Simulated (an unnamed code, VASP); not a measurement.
# Two plane-wave programs on As

INCAR

```
SYSTEM = As
  PREC = Accurate
  ENCUT = 500
  EDIFF = 1E-6
  ISMEAR = 0
  SIGMA = 0.1
  LREAL = .FALSE.
  LASPH = .TRUE.
  NELM = 120
  ALGO = Normal
  ISIF = 2
  LWAVE = .FALSE.
  LCHARG = .FALSE.
  GGA = CA
  NBANDS = 12
  GGA_COMPAT = .FALSE.
```

Contents of KPOINTS:

```
Automatic mesh
0
G
  10 10 10
  0 0 0
```

Contents of POSCAR:

```
As
1.0
    1.8799878575      1.0854114956      3.3276505507
   -1.8799878575      1.0854114956      3.3276505507
    0.0000000000     -2.1708229912      3.3276505507
As
2
Direct
    0.7695128170      0.7695128170      0.7695128170
    0.2304871830      0.2304871830      0.2304871830
```

Input for the unnamed code:

```yaml
crystal:
  lattice:
    - [1.8799878575, 1.0854114956, 3.3276505507]
    - [-1.8799878575, 1.0854114956, 3.3276505507]
    - [0.0, -2.1708229912, 3.3276505507]
  atoms:
    - { symbol: As, position: [0.769512817, 0.769512817, 0.769512817] }
    - { symbol: As, position: [0.230487183, 0.230487183, 0.230487183] }
hamiltonian:
  xc: lda
  pseudopotentials:
    kind: paw
    paw:
      As: "pseudopotentials/As.paw"
basis:
  ecutwfc: 420
  fft_grid_basis: typed
kpoints:
  mp_grid: { grid: [10, 10, 10], shift: [0, 0, 0] }
magnetization:
  spin_polarized: false
scf:
  occupations: { method: gaussian, width: 0.1 }
  lower_state_search: "off"
output:
  stress: true
```

Alike in both runs: task single point; functional LDA; k mesh 10 × 10 × 10; occupations gaussian, width 0.1 eV; no spin polarisation.

|  | VASP | unnamed code |
| --- | --- | --- |
| version | VASP 6.6.1 | unnamed code |
| potentials or method | VASP PAW LDA potentials, release 64 (As), cutoff 500 eV | plane waves (420 eV) with PAW, scalar-relativistic |
| valence electrons in the cell | 10 | 30 |

```csv
,VASP,unnamed code,unnamed code less VASP
pressure (GPa),0.5,0.0,-0.45
"traceless stress, the component that is largest in VASP (GPa)",-0.20,-0.09,+0.118
```

LDA's correlation is that of Perdew and Zunger in VASP and of Perdew and Wang (1992) in the unnamed code. VASP's potentials hold 10 valence electrons a cell and the unnamed code's 30, so a difference there can come from the potentials and not from the codes.

Time and hardware:

|  | unnamed code | VASP |
| --- | --- | --- |
| wall time | 2.2 s | not given |
| run on | 2 threads | 1 core |
| processor | Arm Neoverse V1 | Intel Xeon 8259CL |
| launch command | `dft run input.yaml --threads 2 --pin off --max-ram 5120MiB --backend cpu --events-out ev --progress --plain --runs-dir out` | `mpirun -np 1 vasp_std > vasp.out` |

Each run was timed once on a host shared with other jobs, which can slow it. A time includes anything else that the run computed. The unnamed code was a development build. These times show the scale of the cost.
